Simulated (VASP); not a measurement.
# Tb2PbF (P6/mmm) in VASP: notebook, part 2 of 2

VASP 6.6.1. The steps go on from the part before.

### 3 Single point, PBE

This run uses another cell than the first one, of 33.18 Å³/atom.

The input, INCAR:

```
PREC = Accurate
ENCUT = 600
EDIFF = 1E-6
ISMEAR = 0
SIGMA = 0.1
LREAL = False
LASPH = True
NELM = 200
ALGO = Normal
ISIF = 2
LWAVE = False
LCHARG = False
GGA = PE
NBANDS = 28
GGA_COMPAT = False
LMAXMIX = 6
```

The input, KPOINTS:

```
Automatic mesh
0
Gamma
  6 6 4
```

The input, POSCAR:

```
Tb2PbF
1.0
    5.7348108949      0.0000000036      0.0000000000
   -2.8674054506      4.9664919191      0.0000000000
    0.0000000000      0.0000000000      4.6602941257
Tb Pb F
2 1 1
Direct
    0.3333333333      0.6666666667      0.0000000000
    0.6666666667      0.3333333333      0.0000000000
    0.0000000000      0.0000000000      0.0000000000
    0.0000000000      0.0000000000      0.5000000000
```

Potentials or basis: VASP PAW PBE potentials, release 64 (Tb_3, Pb_d, F), 4f in core.

Started as:

```
> cat potpaw_PBE.64/Tb_3/POTCAR potpaw_PBE.64/Pb_d/POTCAR potpaw_PBE.64/F/POTCAR > POTCAR
> mpirun -np 1 vasp_std > vasp.out
```

OUTCAR:

```text
PREC = Accurate
   ENCUT = 600
   EDIFF = 1E-6
   ISMEAR = 0
   LREAL = False
   LASPH = True
   NELM = 200
   ISIF = 2
   GGA = PE

 ion  position               nearest neighbor table
   1  0.333  0.667  0.000-   2 3.31   2 3.31   3 3.31   3 3.31   3 3.31   2 3.31
   2  0.667  0.333  0.000-   1 3.31   1 3.31   3 3.31   3 3.31   3 3.31   1 3.31
   3  0.000  0.000  0.000-   4 2.33   4 2.33   1 3.31   2 3.31   2 3.31   1 3.31   2 3.31   1 3.31

   4  0.000  0.000  0.500-   3 2.33   3 2.33

  LATTYP: Found a hexagonal cell.
 ALAT       =     5.7348108949
 C/A-ratio  =     0.8126325717

  Lattice vectors:

 A1 = (   5.7348108949,   0.0000000036,   0.0000000000)
 A2 = (  -2.8674054506,   4.9664919191,   0.0000000000)
 A3 = (   0.0000000000,   0.0000000000,   4.6602941257)

Analysis of symmetry for initial positions (statically):
=====================================================================
 Subroutine PRICEL returns:
 Original cell was already a primitive cell.

 Routine SETGRP: Setting up the symmetry group for a
 hexagonal supercell.

 Subroutine GETGRP returns: Found 24 space group operations
 (whereof 24 operations were pure point group operations)
 out of a pool of 24 trial point group operations.

The static configuration has the point symmetry D_6h.

Analysis of symmetry for dynamics (positions and initial velocities):
=====================================================================
 Subroutine PRICEL returns:
 Original cell was already a primitive cell.

 Routine SETGRP: Setting up the symmetry group for a
 hexagonal supercell.

 Subroutine GETGRP returns: Found 24 space group operations
 (whereof 24 operations were pure point group operations)
 out of a pool of 24 trial point group operations.

The dynamic configuration has the point symmetry D_6h.

[... 114 lines left out ...]
   EFERMI_NEDOS =   21; number of points for ismear=-14 and -15
   IALGO  =     38    algorithm
   IMIX   =      4    mixing-type and parameters
     AMIX     =   0.40;   BMIX     =  1.00
     AMIX_MAG =   1.60;   BMIX_MAG =  1.00
  volume/ion in A,a.u.               =      33.18       223.93
  Fermi-wavevector in a.u.,A,eV,Ry     =   1.088351  2.056685 16.116208  1.184508
  Thomas-Fermi vector in A             =   2.224531
   LORBIT       =      0    0 simple, 1 ext, 2 COOP (PROOUT), +10 PAW based schemes
   GGA     = PE    functional components
   LHFCALC =     F    Hartree Fock is set to
   AEXX    =    0.0000 exact exchange contribution
   IVDW    =     0    specifies the selected vdW correction
   LEPSILON=     F    determine dielectric tensor
   LRPA    =     F    only Hartree local field effects (RPA)
 non-spin polarized calculation
 Gauss-broadening in eV      SIGMA  =   0.10
  energy-cutoff  :      600.00
  volume of cell :      132.73
 maximum number of plane-waves:      4482
 NGX is ok and might be reduce to    48
   NGX = 23   NGY = 23   NGZ = 19

 number of electron      39.0000000 magnetization

 Free energy of the ion-electron system (eV)
  ---------------------------------------------------
  ext. energy  EPLUGINS =         0.00000000
  ---------------------------------------------------
  free energy    TOTEN  =       -15.40458757 eV

  energy without entropy =      -15.38448493  energy(sigma->0) =      -15.39453625

 E-fermi :   2.6926     XC(G=0):  -8.6495

 val. band max:        2.6673515310   @ k =   0.3333   0.1667   0.0000
 cond. band min:       2.7153150615   @ k =   0.1667   0.1667   0.2500
 fundamental gap:      0.0479635305
 Fermi energy:         2.6926013617

 k-point     1 :       0.0000    0.0000    0.0000
  band No.  band energies     occupation
      1     -20.9812      2.00000
      2     -20.9812      2.00000
      3     -20.9804      2.00000
      4     -20.8651      2.00000
      5     -20.5027      2.00000
      6     -20.5027      2.00000
[... 640 lines left out ...]
     27       6.1695      0.00000
     28       6.2572      0.00000

------------------------ aborting loop because EDIFF is reached ----------------------------------------

  FORCE on cell =-STRESS in cart. coord.  units (eV):
  Direction    XX          YY          ZZ          XY          YZ          ZX
  --------------------------------------------------------------------------------------
  -------------------------------------------------------------------------------------
  Total        0.2132660      0.2132660     -0.0038248     -0.0000000      0.0000000     -0.0000000
  in kB        2.5742462      2.5742462     -0.0461677     -0.0000000      0.0000000     -0.0000000
  external PRESSURE =       1.7007749 kB  Pullay stress =       0.0000000 kB

 VOLUME and BASIS-vectors are now :
 -----------------------------------------------------------------------------
  energy-cutoff  :      600.00
  volume of cell :      132.73
      direct lattice vectors                 reciprocal lattice vectors
     5.734810895  0.000000004  0.000000000     0.174373666  0.100674683  0.000000000
    -2.867405451  4.966491919  0.000000000    -0.000000000  0.201349366  0.000000000
     0.000000000  0.000000000  4.660294126     0.000000000  0.000000000  0.214578731

 POSITION                                       TOTAL-FORCE (eV/Angst)
 -----------------------------------------------------------------------------------
     -0.00000      3.31099      0.00000        -0.000000     -0.000000      0.000000
      2.86741      1.65550      0.00000         0.000000      0.000000      0.000000
      0.00000      0.00000      0.00000         0.000000      0.000000      0.000000
      0.00000      0.00000      2.33015         0.000000      0.000000      0.000000
 -----------------------------------------------------------------------------------
    total drift:                               -0.000000      0.000000      0.000000

  FREE ENERGIE OF THE ION-ELECTRON SYSTEM (eV)
  ---------------------------------------------------
  free  energy   TOTEN  =       -15.4045875726 eV

  energy  without entropy=      -15.3844849326  energy(sigma->0) =      -15.39453625
```

stdout:

```text
POSCAR found type information on POSCAR TbPbF
 POSCAR found :  3 types and       4 ions
 scaLAPACK will be used
 LDA part: xc-table for (Slater+PW92), standard interpolation
 POSCAR, INCAR and KPOINTS ok, starting setup
 FFT: planning ... GRIDC
 FFT: planning ... GRID_SOFT
 FFT: planning ... GRID
 WAVECAR not read
 entering main loop
```

Run time: 87 s. Hardware: 1 thread of Intel Xeon Platinum 8488C (Sapphire Rapids), shared host; peak memory 0.35 GiB.

Results:

```
Free energy            : -15.4046 eV
Pressure               : 0.2 GPa
Band gap on the k mesh : zero (an odd number of electrons rules out a gap without spin polarisation)
```

Stress tensor (GPa, compression positive):
```
0.26 0.00 0.00
0.00 0.26 0.00
0.00 0.00 0.00
```

Caveat: spin-orbit coupling is left out, which moves the levels of the heavy elements; the 4f electrons are frozen in the core, so they carry no moment and show no levels; the run has no spin polarisation.

### 4 Relaxation of cell and atoms, PBE

The input, INCAR:

```
SYSTEM = Tb2PbF
ALGO = Normal ; EDIFF = 1E-7
EDIFFG = -0.04 ; ENCUT = 600
GGA = PE ; GGA_COMPAT = .FALSE.
IBRION = 2 ; ISIF = 3
ISMEAR = 0 ; LASPH = .TRUE.
LCHARG = .FALSE. ; LMAXMIX = 6
LREAL = .FALSE. ; LWAVE = .FALSE.
NELM = 200 ; NELMIN = 4
NSW = 90 ; PREC = Accurate
SIGMA = 0.1
```

The input, KPOINTS:

```
k-points
0
G
  6 6 4
  0 0 0
```

The input, POSCAR:

```
Tb2PbF
1.0
    4.5499308700      0.0000000000      0.0000000000
   -2.2749654400      3.9403557200      0.0000000000
    0.0000000000      0.0000000000      5.2561986000
Tb Pb F
2 1 1
Direct
    0.3333333300      0.6666666700      0.0000000000
    0.6666666700      0.3333333300      0.0000000000
    0.0000000000      0.0000000000      0.0000000000
    0.0000000000      0.0000000000      0.5000000000
```

Started as:

```
> cat potpaw_PBE.64/Tb_3/POTCAR potpaw_PBE.64/Pb_d/POTCAR potpaw_PBE.64/F/POTCAR > POTCAR
> mpirun -np 1 vasp_std > vasp.out
```

It took 9.8 min on 1 thread of Intel Xeon Platinum 8488C (Sapphire Rapids), shared host; peak memory 0.28 GiB.

It converged, with:

| Property | Result |
| --- | --- |
| Free energy | -15.2986 eV |
| Relaxed volume | 32.56 Å³/atom |
| Relaxed cell | a = 5.684 Å, b = 5.684 Å, c = 4.656 Å, α = 90.00°, β = 90.00°, γ = 120.00° |
| Space group after relaxing (to 0.1 Å) | P6/mmm (No. 191) |
| Energy gained by relaxing | 1582.8 meV/atom |
| Ionic steps | 12 |
| Pressure after relaxing | 0.1 GPa |
| Band gap on the k mesh | zero (an odd number of electrons rules out a gap without spin polarisation) |

Stress tensor (GPa, compression positive):
```
0.03 0.00 0.00
0.00 0.03 0.00
0.00 0.00 0.15
```

Step by step:
```
step  energy change (eV)  largest force (eV/Å)  pressure (GPa)  volume (Å³)
   1              0.0000                0.0000           40.72        94.23
   2             -4.0278                0.0000           -9.16       193.31
   3             -6.0293                0.0000           -1.09       141.90
   4             -6.0319                0.0000           -1.56       143.61
   5             -6.1966                0.0000           -1.05       137.90
   6             -6.0752                0.0000            3.94       120.43
   7             -6.3038                0.0000           -0.32       132.63
   8             -6.3248                0.0000            0.79       127.99
   9             -6.3285                0.0000            0.39       129.43
  10             -6.3286                0.0000            0.46       129.14
  11             -6.3305                0.0000           -0.12       130.79
  12             -6.3311                0.0000            0.07       130.24
```

Final structure:
```
Tb Pb F
1.0
     5.68356    0.00000    0.00000
    -2.84178    4.92210    0.00000
     0.00000    0.00000    4.65553
Tb Pb F
2 1 1
Cartesian
  0.0000 3.2814 0.0000
  2.8418 1.6407 0.0000
  0.0000 0.0000 0.0000
  0.0000 0.0000 2.3278
```

Levels at points of the mesh, in eV from the Fermi level:
```
           k point  band 15  band 16  band 17  band 18  band 19  band 20  band 21  band 22  band 23
(0.00, 0.00, 0.00)    -4.28    -4.28    -1.43    -1.20    -1.20     0.92     0.97     1.04     1.04
(0.50, 0.00, 0.00)    -4.61    -4.25    -2.37    -0.96    -0.82     0.04     0.62     0.75     0.90
(0.00, 0.00, 0.50)    -3.94    -3.03    -1.56    -1.56    -0.48     0.18     0.18     1.00     1.23
(0.50, 0.00, 0.50)    -3.99    -2.69    -2.63    -1.08    -0.72    -0.40     0.04     0.63     1.24
```

Caveat: the volume moved by over 15 % at a fixed basis, so the end points are rough; spin-orbit coupling is left out, which moves the levels of the heavy elements; the 4f electrons are frozen in the core, so they carry no moment and show no levels; the run has no spin polarisation. With open d or f shells a metallic result of PBE can be an artefact of self-interaction; +U or a hybrid may open a gap.

### 5 Single point, PBE

This run uses another cell than the first one, of 33.39 Å³/atom.

The input, INCAR:

```
SYSTEM = Tb2PbF
PREC     = Accurate       ! precision mode
ENCUT    = 600            ! plane-wave cutoff, eV
EDIFF    = 1E-6           ! SCF threshold, eV
ISMEAR   = 0              ! smearing method
SIGMA    = 0.1            ! smearing width, eV
LREAL    = .FALSE.        ! projectors in reciprocal space
LASPH    = .TRUE.         ! aspherical terms in the spheres
NELM     = 200            ! most SCF steps
ALGO     = Normal         ! electronic algorithm
ISIF     = 2              ! what is computed and relaxed
LWAVE    = .FALSE.        ! write WAVECAR
LCHARG   = .FALSE.        ! write CHGCAR
GGA      = PE             ! functional
NBANDS   = 28             ! bands
GGA_COMPAT= .FALSE.      
LMAXMIX  = 6              ! l up to which the mixer works
```

The input, KPOINTS:

```
regular mesh
0
G
  12 12 10
  0 0 0
```

The input, POSCAR:

```
Tb2PbF
1.0
    5.7527627145      0.0000000000      0.0000000000
   -2.8763813573      4.9820386527      0.0000000000
    0.0000000000      0.0000000000      4.6596365405
Tb Pb F
2 1 1
Direct
    0.3333333333      0.6666666667      0.0000000000
    0.6666666667      0.3333333333      0.0000000000
    0.0000000000      0.0000000000      0.0000000000
    0.0000000000      0.0000000000      0.5000000000
```

Started as:

```
> cat potpaw_PBE.64/Tb_3/POTCAR potpaw_PBE.64/Pb_d/POTCAR potpaw_PBE.64/F/POTCAR > POTCAR
> mpirun -np 1 vasp_std > vasp.out
```

Run time: 9.8 min. Hardware: 1 thread of Intel Xeon Platinum 8488C (Sapphire Rapids), shared host; peak memory 0.67 GiB.

Results (log left out):

- Free energy: -15.4029 eV
- Pressure: 0.0 GPa
- Band gap on the k mesh: zero (an odd number of electrons rules out a gap without spin polarisation)

Stress tensor (GPa, compression positive):
```
 0.08  0.00  0.00
 0.00  0.08  0.00
 0.00  0.00 -0.10
```

Levels at points of the mesh, in eV from the Fermi level:
```tsv
k point	band 16	band 17	band 18	band 19	band 20	band 21	band 22	band 23
(0.00, 0.00, 0.00)	-4.26	-1.49	-1.18	-1.18	0.80	0.89	0.89	1.04
(0.50, 0.00, 0.00)	-4.23	-2.38	-1.00	-0.78	0.01	0.57	0.76	0.88
(0.00, 0.00, 0.50)	-3.01	-1.52	-1.52	-0.48	0.17	0.17	0.83	1.16
(0.50, 0.00, 0.50)	-2.67	-2.60	-1.04	-0.69	-0.43	0.03	0.57	1.14
```

Caveat: spin-orbit coupling is left out, which moves the levels of the heavy elements; the 4f electrons are frozen in the core, so they carry no moment and show no levels; the run has no spin polarisation. Spin polarisation is off, so any magnetic state and its effect on volume and gap are missing.

### 6 Overview

| task | cell | k mesh | gap on the mesh (eV) | pressure (GPa) |
| --- | --- | --- | --- | --- |
| single point | a = 4.550, b = 4.550, c = 5.256 Å, angles 90.0, 90.0, 120.0°, 4 atoms | 6 × 6 × 4 | none | 40.7 |
| single point | a = 5.735, b = 5.735, c = 4.660 Å, angles 90.0, 90.0, 120.0°, 4 atoms | 6 × 6 × 4 | none | 0.2 |
| relaxation of cell and atoms | relaxed from a = 4.550, b = 4.550, c = 5.256 Å, angles 90.0, 90.0, 120.0°, 4 atoms | 6 × 6 × 4 | none | 0.1 |
| single point | a = 5.753, b = 5.753, c = 4.660 Å, angles 90.0, 90.0, 120.0°, 4 atoms | 12 × 12 × 10 | none | 0.0 |

Alike in all rows: level PBE; potentials or basis VASP PAW PBE potentials, release 64 (Tb_3, Pb_d, F), 4f in core; no spin polarisation; cutoff (eV) 600; smearing gaussian 0.1 eV.

Caveats: spin-orbit coupling is left out, which moves the levels of the heavy elements; the 4f electrons are frozen in the core, so they carry no moment and show no levels; the run has no spin polarisation; the stress differs along the axes, from -1 to 61 GPa (at least some runs); the volume moved by over 15 % at a fixed basis, so the end points are rough (at least some runs).

Total energies depend on the potentials used, so only differences within one code and one set of settings carry meaning.

The gap in the log of VASP goes by the Fermi energy; the results here count the filled bands.